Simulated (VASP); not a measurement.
# Pd (Im-3m) in VASP: relaxation of cell and atoms with PBE+D3(BJ)

Aim: the relaxation of cell and atoms of Pd with PBE+D3(BJ).

Everything below comes from runs of VASP 6.6.1. Logs are shortened: lines on timing, memory, paths and dates and some standing lists are left out, and cuts for length are marked.

### Step 1. The cell of the first run

The structure is cubic, space group Im-3m (No. 229). Conventional cell: a = 3.086 Å, b = 3.086 Å, c = 3.086 Å, α = 90.00°, β = 90.00°, γ = 90.00°. Within 3.5 Å of Pd (site symmetry m-3m) lie 14 Pd at 2.67 to 3.09 Å.

This isn't the form of Pd at room conditions, which is fcc.

### Step 2. Relaxation of cell and atoms, PBE+D3(BJ)

INCAR reads:

```
SYSTEM = Pd
PREC = Accurate
ENCUT = 500
EDIFF = 1E-7
ISMEAR = 0
SIGMA = 0.1
LREAL = .FALSE.
LASPH = .TRUE.
NELM = 120
ALGO = Normal
ISIF = 3
LWAVE = .FALSE.
LCHARG = .FALSE.
GGA = PE
IVDW = 12
IBRION = 2
NSW = 100
EDIFFG = -0.002
GGA_COMPAT = .FALSE.
NELMIN = 4
```

KPOINTS reads:

```
Automatic mesh
0
G
  18 18 18
  0 0 0
```

POSCAR reads:

```
Pd
1.0
   -1.5431889841      1.5431889841      1.5431889841
    1.5431889841     -1.5431889841      1.5431889841
    1.5431889841      1.5431889841     -1.5431889841
Pd
1
Direct
    0.0000000000      0.0000000000      0.0000000000
```

Potentials or basis: VASP PAW PBE potentials, release 64 (Pd).

Started as:

```bash
$ cat potpaw_PBE.64/Pd/POTCAR > POTCAR
$ mpirun -np 1 vasp_std > vasp.out
```

OUTCAR:

```text
SYSTEM = Pd
   PREC = Accurate
   ENCUT = 500
   EDIFF = 1E-7
   ISMEAR = 0
   LREAL = .FALSE.
   LASPH = .TRUE.
   NELM = 120
   ISIF = 3
   GGA = PE
   IVDW = 12
   IBRION = 2
   NSW = 100
   EDIFFG = -0.002
   NELMIN = 4
 IVDW          = 12

 ion  position               nearest neighbor table
   1  0.000  0.000  0.000-

  LATTYP: Found a body centered cubic cell.
 ALAT       =     3.0863779682

  Lattice vectors:

 A1 = (  -1.5431889841,   1.5431889841,   1.5431889841)
 A2 = (   1.5431889841,  -1.5431889841,   1.5431889841)
 A3 = (   1.5431889841,   1.5431889841,  -1.5431889841)

Analysis of symmetry for initial positions (statically):
=====================================================================
 Subroutine PRICEL returns:
 Original cell was already a primitive cell.

 Routine SETGRP: Setting up the symmetry group for a
 body centered cubic supercell.

 Subroutine GETGRP returns: Found 48 space group operations
 (whereof 48 operations were pure point group operations)
 out of a pool of 48 trial point group operations.

The static configuration has the point symmetry O_h .

Analysis of symmetry for dynamics (positions and initial velocities):
=====================================================================
 Subroutine PRICEL returns:
 Original cell was already a primitive cell.

 Routine SETGRP: Setting up the symmetry group for a
 body centered cubic supercell.

 Subroutine GETGRP returns: Found 48 space group operations
 (whereof 48 operations were pure point group operations)
 out of a pool of 48 trial point group operations.

The dynamic configuration has the point symmetry O_h .

 Subroutine INISYM returns: Found 48 space group operations
 (whereof 48 operations are pure point group operations),
 and found     1 'primitive' translations

----------------------------------------------------------------------------------------

                                     Primitive cell

  volume of cell :      14.7000

  direct lattice vectors                    reciprocal lattice vectors
    -1.543188984  1.543188984  1.543188984     0.000000000  0.324004386  0.324004386
     1.543188984 -1.543188984  1.543188984     0.324004386  0.000000000  0.324004386
     1.543188984  1.543188984 -1.543188984     0.324004386  0.324004386  0.000000000

  length of vectors
     2.672881726  2.672881726  2.672881726     0.458211398  0.458211398  0.458211398

  position of ions in fractional coordinates (direct lattice)
     0.000000000  0.000000000  0.000000000

  ion indices of the primitive-cell ions
   primitive index   ion index
                 1           1

----------------------------------------------------------------------------------------

 KPOINTS: Automatic mesh

Automatic generation of k-mesh.
 Grid dimensions read from file:
 generate k-points for:   18   18   18

 Generating k-lattice:

  Cartesian coordinates                     Fractional coordinates (reciprocal lattice)
     0.000000000  0.018000244  0.018000244     0.055555556  0.000000000  0.000000000
     0.018000244  0.000000000  0.018000244     0.000000000  0.055555556  0.000000000
     0.018000244  0.018000244  0.000000000     0.000000000  0.000000000  0.055555556

  Length of vectors
     0.025456189  0.025456189  0.025456189

  Shift w.r.t. Gamma in fractional coordinates (k-lattice)
     0.000000000  0.000000000  0.000000000

 Subroutine IBZKPT returns following result:
 ===========================================

 Found    195 irreducible k-points:

 Following reciprocal coordinates:
            Coordinates               Weight
  0.000000  0.000000  0.000000      1.000000
  0.055556  0.000000  0.000000     12.000000
  0.111111  0.000000  0.000000     12.000000
  0.166667  0.000000  0.000000     12.000000
  0.222222  0.000000  0.000000     12.000000
  0.277778  0.000000  0.000000     12.000000
[... 16 lines left out ...]
  0.333333  0.111111 -0.000000     48.000000
  0.388889  0.111111  0.000000     48.000000
 [... further k-points ...]
   k-points           NKPTS =    195   k-points in BZ     NKDIM =    195   number of bands    NBANDS=      9
   number of dos      NEDOS =    301   number of ions     NIONS =      1
   total plane-waves  NPLWV =   8000
   dimension x,y,z NGX =    20 NGY =   20 NGZ =   20
   dimension x,y,z NGXF=    40 NGYF=   40 NGZF=   40
   ions per type =               1
   NGX,Y,Z   is equivalent  to a cutoff of  12.44, 12.44, 12.44 a.u.
   NGXF,Y,Z  is equivalent  to a cutoff of  24.88, 24.88, 24.88 a.u.
 SYSTEM =  Pd
   PREC   = accura    normal or accurate (medium, high low for compatibility)
   ISTART =      0    job   : 0-new  1-cont  2-samecut
   ICHARG =      2    charge: 1-file 2-atom 10-const
   ISPIN  =      1    spin polarized calculation?
   LNONCOLLINEAR =      F non collinear calculations
   LSORBIT =      F    spin-orbit coupling
   LASPH  =      T    aspherical Exc in radial PAW
   ENCUT  =  500.0 eV  36.75 Ry    6.06 a.u.   4.87  4.87  4.87*2*pi/ulx,y,z
   NELM   =    120;   NELMIN=  4; NELMDL= -5     # of ELM steps
   EDIFF  = 0.1E-06   stopping-criterion for ELM
   LREAL  =      F    real-space projection
   EDIFFG = -.2E-02   stopping-criterion for IOM
   NSW    =    100    number of steps for IOM
   IBRION =      2    ionic relax: 0-MD 1-quasi-New 2-CG
   NFREE  =      1    steps in history (QN), initial steepest desc. (CG)
   ISIF   =      3    stress and relaxation
   ISYM   =      2    0-nonsym 1-usesym 2-fastsym
   POTIM  = 0.5000    time-step for ionic-motion
   TEBEG  =    0.0;   TEEND  =   0.0 temperature during run
   PSTRESS=    0.0 pullay stress
   NELECT =      10.0000    total number of electrons
   NUPDOWN=      -1.0000    fix difference up-down
   EMIN   =  10.00;   EMAX   =-10.00  energy-range for DOS
   EFERMI =   0.00;   METHOD = LEGACY
   ISMEAR =     0;   SIGMA  =   0.10  broadening in eV -4-tet -1-fermi 0-gaus
   EFERMI_NEDOS =   21; number of points for ismear=-14 and -15
   IALGO  =     38    algorithm
   IMIX   =      4    mixing-type and parameters
     AMIX     =   0.40;   BMIX     =  1.00
     AMIX_MAG =   1.60;   BMIX_MAG =  1.00
  volume/ion in A,a.u.               =      14.70        99.20
  Fermi-wavevector in a.u.,A,eV,Ry     =   1.439801  2.720829 28.205233  2.073026
  Thomas-Fermi vector in A             =   2.558616
   LORBIT       =      0    0 simple, 1 ext, 2 COOP (PROOUT), +10 PAW based schemes
   GGA     = PE    functional components
   LHFCALC =     F    Hartree Fock is set to
   AEXX    =    0.0000 exact exchange contribution
   IVDW    =    12    specifies the selected vdW correction
   LEPSILON=     F    determine dielectric tensor
   LRPA    =     F    only Hartree local field effects (RPA)
 conjugate gradient relaxation of ions
 non-spin polarized calculation
 Gauss-broadening in eV      SIGMA  =   0.10
  energy-cutoff  :      500.00
  volume of cell :       14.70
 maximum number of plane-waves:       384
   NGX =  9   NGY =  9   NGZ =  9

--------------------------------------- Ionic step        1  -------------------------------------------

 number of electron      10.0000000 magnetization

 number of electron       9.9999999 magnetization

 Free energy of the ion-electron system (eV)
  ---------------------------------------------------
  ext. energy  EPLUGINS =         0.00000000
  ---------------------------------------------------
  free energy    TOTEN  =        -5.15979268 eV

  energy without entropy =       -5.15382089  energy(sigma->0) =       -5.15680679

------------------------ aborting loop because EDIFF is reached ----------------------------------------

 Edisp (eV)   -0.66956

 E8    (eV) :    -0.2956

  FORCE on cell =-STRESS in cart. coord.  units (eV):
  Direction    XX          YY          ZZ          XY          YZ          ZX
  --------------------------------------------------------------------------------------
  -------------------------------------------------------------------------------------
  Total       0.11605     0.11605     0.11605     0.00000    -0.00000     0.00000
  in kB      12.64870    12.64870    12.64870     0.00000    -0.00000     0.00000
  external pressure =       12.65 kB  Pullay stress =        0.00 kB
[... 94 lines left out ...]
  FREE ENERGIE OF THE ION-ELECTRON SYSTEM (eV)
  ---------------------------------------------------
  free  energy   TOTEN  =        -5.8297222405 eV

  energy  without entropy=       -5.8236901879  energy(sigma->0) =       -5.82670621

[... ionic steps 4 to 7 ...]

--------------------------------------- Ionic step        8  -------------------------------------------

 number of electron      10.0000001 magnetization

------------------------ aborting loop because EDIFF is reached ----------------------------------------

 Edisp (eV)   -0.66508

 E8    (eV) :    -0.2936
[... 67 lines left out ...]
  energy  without entropy=       -5.8236907252  energy(sigma->0) =       -5.82670648

--------------------------------------- Ionic step       10  -------------------------------------------

 number of electron      10.0000001 magnetization

 Free energy of the ion-electron system (eV)
  ---------------------------------------------------
  ext. energy  EPLUGINS =         0.00000000
  ---------------------------------------------------
  free energy    TOTEN  =        -5.16469531 eV

  energy without entropy =       -5.15866330  energy(sigma->0) =       -5.16167931

 E-fermi :   9.7301     XC(G=0): -13.1603

 val. band max:        9.7155772668   @ k =  -0.4444  -0.4444   0.3333
 cond. band min:       9.7369309228   @ k =   0.5000   0.5000   0.4444
 fundamental gap:      0.0213536560
 Fermi energy:         9.7300938655

 k-point     1 :       0.0000    0.0000    0.0000
  band No.  band energies     occupation
      1       2.6237      2.00000
      2       6.7808      2.00000
      3       6.7808      2.00000
      4       6.7808      2.00000
      5       8.7669      2.00000
      6       8.7669      2.00000
      7      29.1170      0.00000
      8      29.1170      0.00000
      9      29.1170      0.00000
[... 265 lines left out ...]
 k-point    24 :       0.3889    0.1111    0.0000
  band No.  band energies     occupation
      1       4.7267      2.00000
      2       5.6964      2.00000
      3       8.3145      2.00000
      4       8.6643      2.00000
      5       9.4774      1.99965
      6      12.2017      0.00000
      7      18.4027      0.00000
      8      24.4655      0.00000
      9      26.9091      0.00000

 [... further k-points ...]

------------------------ aborting loop because EDIFF is reached ----------------------------------------

 Edisp (eV)   -0.66503

 E8    (eV) :    -0.2936

  FORCE on cell =-STRESS in cart. coord.  units (eV):
  Direction    XX          YY          ZZ          XY          YZ          ZX
  --------------------------------------------------------------------------------------
  -------------------------------------------------------------------------------------
  Total       0.00163     0.00163     0.00163     0.00000     0.00000    -0.00000
  in kB       0.17679     0.17679     0.17679     0.00000     0.00000    -0.00000
  external pressure =        0.18 kB  Pullay stress =        0.00 kB
[... 16 lines left out ...]
  FREE ENERGIE OF THE ION-ELECTRON SYSTEM (eV)
  ---------------------------------------------------
  free  energy   TOTEN  =        -5.8297222817 eV

  energy  without entropy=       -5.8236902759  energy(sigma->0) =       -5.82670628

 reached required accuracy - stopping structural energy minimisation
```

Wall time 80 s (1 thread of Intel Xeon (Emerald Rapids), shared host); peak memory 0.16 GiB.

What came out:

```yaml
Free_energy: -5.8297 eV
Relaxed_volume: 14.80 Å³/atom
Relaxed_cell: a = 2.679 Å, b = 2.679 Å, c = 2.679 Å, α = 109.47°, β = 109.47°, γ = 109.47°
Space_group_after_relaxing_to_0.1_Å: Im-3m (No. 229)
Energy_gained_by_relaxing: 0.4 meV/atom
Ionic_steps: 10
Pressure_after_relaxing: 0.0 GPa
Band_gap_on_the_k_mesh: zero (bands 5 and 6 overlap by 1.66 eV)
Dispersion_energy_per_atom: -0.665 eV
```

Step by step:
```tsv
step	energy change (eV)	largest force (eV/Å)	pressure (GPa)	volume (Å³)
1	0.0000	0.0000	1.26	14.70
2	0.0005	0.0000	-1.86	14.95
3	-0.0004	0.0000	-0.05	14.80
4	-0.0004	0.0000	0.06	14.79
5	-0.0004	0.0000	0.05	14.79
6	-0.0004	0.0000	0.03	14.79
7	-0.0004	0.0000	0.03	14.79
8	-0.0004	0.0000	0.03	14.79
9	-0.0004	0.0000	0.03	14.80
10	-0.0004	0.0000	0.02	14.80
```

Final structure:
```yaml
crystal:
  lattice:
    - [-1.54654, 1.54654, 1.54654]
    - [1.54654, -1.54654, 1.54654]
    - [1.54654, 1.54654, -1.54654]
  atoms:
    - { symbol: Pd, position: [0.00000, 0.00000, 0.00000] }
```

Levels at points of the mesh, in eV from the Fermi level:
```csv
k point,band 2,band 3,band 4,band 5,band 6,band 7,band 8,band 9
"(0.00, 0.00, 0.00)",-2.95,-2.95,-2.95,-0.96,-0.96,19.39,19.39,19.39
"(0.50, 0.00, 0.00)",-4.15,-1.03,-0.72,0.61,1.41,7.94,15.15,17.87
"(0.50, 0.50, 0.50)",-5.23,0.22,0.22,0.22,9.25,9.25,9.25,17.68
```

The gap in the log of VASP goes by the Fermi energy; the results here count the filled bands.